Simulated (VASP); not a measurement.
BiTe: electric field gradients with PBE

Crystal: BiTe.

```
CELL_PARAMETERS angstrom
0.00000 3.29613 3.29613
3.29613 0.00000 3.29613
3.29613 3.29613 0.00000
ATOMIC_POSITIONS crystal
Bi 0.00000 0.00000 0.00000
Te 0.50000 0.50000 0.50000
```

```yaml
Program: VASP 6.6.1
Task: electric field gradients
Functional: PBE
Potentials_or_basis: VASP PAW PBE potentials, release 64 (Bi_d, Te)
Cutoff: 400 eV
k_mesh: 10 × 10 × 10
Occupations: fermi-dirac, width 0.05 eV
Spin: no spin polarisation
Dipole_correction: no
Further_INCAR_settings: ALGO = Normal; EDIFF = 1e-08; NBANDS = 18
```

```yaml
Pressure: -1.8 GPa
Band_gap_on_the_k_mesh: zero (an odd number of electrons rules out a gap without spin polarisation)
Largest_electric_field_gradient_by_atom: under 0.05 V/Å² on every atom
```

Levels at points of the mesh, in eV from the Fermi level:
| k point | band 8 | band 9 | band 10 | band 11 | band 12 | band 13 |
| --- | --- | --- | --- | --- | --- | --- |
| (0.00, 0.00, 0.00) | -2.40 | -2.40 | -2.40 | 2.03 | 2.03 | 2.03 |
| (0.50, 0.00, 0.00) | -1.80 | -1.80 | -1.60 | -0.79 | -0.54 | -0.54 |
| (0.50, 0.50, 0.00) | -5.28 | -3.76 | -3.76 | 2.45 | 3.33 | 3.33 |

It took 38 s on 1 thread of Intel Xeon 8481C (shared host), peak memory 0.19 GiB.

Caveat: spin-orbit coupling is left out, which moves the levels of the heavy elements; an odd number of electrons without spin polarisation forces a metal; a magnetic or distorted state may lie lower.
